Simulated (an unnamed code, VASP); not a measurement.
## MgO2 in VASP and in the unnamed code

INCAR

```
SYSTEM = MgO2
PREC = Accurate
ENCUT = 840
EDIFF = 1E-6
ISMEAR = 0
SIGMA = 0.05
LREAL = .FALSE.
LASPH = .TRUE.
NELM = 120
ALGO = Normal
ISIF = 2
LWAVE = .FALSE.
LCHARG = .FALSE.
GGA = PS
NBANDS = 18
GGA_COMPAT = .FALSE.
```

The input KPOINTS:

```
Automatic mesh
0
G
  12 12 12
  0 0 0
```

The input POSCAR:

```
MgO2
1.0
    1.8454751684      1.0654855853      3.4939788749
   -1.8454751684      1.0654855853      3.4939788749
    0.0000000000     -2.1309711705      3.4939788749
Mg O
1 2
Direct
    0.0000000000      0.0000000000      0.0000000000
    0.4287860000      0.4287860000      0.4287860000
    0.5712140000      0.5712140000      0.5712140000
```

Input for the unnamed code:

```yaml
crystal:
  lattice:
    - [1.8454751684, 1.0654855853, 3.4939788749]
    - [-1.8454751684, 1.0654855853, 3.4939788749]
    - [0.0, -2.1309711705, 3.4939788749]
  atoms:
    - { symbol: Mg, position: [0.0, 0.0, 0.0] }
    - { symbol: O, position: [0.428786, 0.428786, 0.428786] }
    - { symbol: O, position: [0.571214, 0.571214, 0.571214] }
basis:
  ecutwfc: 420
kpoints:
  mp_grid: { grid: [12, 12, 12] }
hamiltonian:
  xc: pbesol
scf:
  occupations: { method: gaussian, width: 0.05 }
output:
  forces: true
  stress: true
  eigenvalues: true
```

Change from the starting cell: strain +0.1500 x Voigt [1, 1, 0, 0, 0, 0], atoms carried along.

Alike in both runs: task single point; functional PBEsol; k mesh 12 × 12 × 12; occupations gaussian, width 0.05 eV; no spin polarisation.

|  | VASP | unnamed code |
| --- | --- | --- |
| version | VASP 6.6.1 | unnamed code |
| potentials or method | VASP PAW PBE potentials, release 64 (Mg_sv, O) | scalar-relativistic, plane waves, PAW |
| plane-wave cutoff (eV) | 840 | 420 |
| valence electrons in the cell | 22 | 22 |

VASP gave:

```
gap on the k mesh at the Fermi level (eV)                     : 1.79
least direct gap on the mesh (eV)                             : 2.04
pressure (GPa)                                                : -18.1
traceless stress, the component that is largest in VASP (GPa) : 12.19
rms of the force components (eV/Å)                            : 0.391
```

Q: Estimate the unnamed code's values.

A: gap on the k mesh at the Fermi level (eV): 1.79; least direct gap on the mesh (eV): 2.04; pressure (GPa): -18.2; traceless stress, the component that is largest in VASP (GPa): 11.58; rms of the force components (eV/Å): 0.322.

VASP's potentials were made for PBE, not for PBEsol. Atom by atom the forces differ by 0.069 eV/Å (rms over components). The functional is the same, so the differences come from potentials, cutoffs and numerics.

Cost of the runs:

|  | VASP | unnamed code |
| --- | --- | --- |
| wall time | not given | 9.7 s |
| run on | 1 core | 1 thread |
| processor | AMD EPYC 7R13 (Zen 3) | Intel Xeon Platinum 8259CL (Skylake/Cascade Lake) |
| launch command | `mpirun -np 1 vasp_std > vasp.out` | `dft run input.yaml --threads 1 --pin off --max-ram 2560MiB --backend cpu --events-out ev --progress --plain --runs-dir out` |

Each time is that of a single run on a shared host, so it is rough. A time includes anything else that the run computed. The unnamed code was a development build.
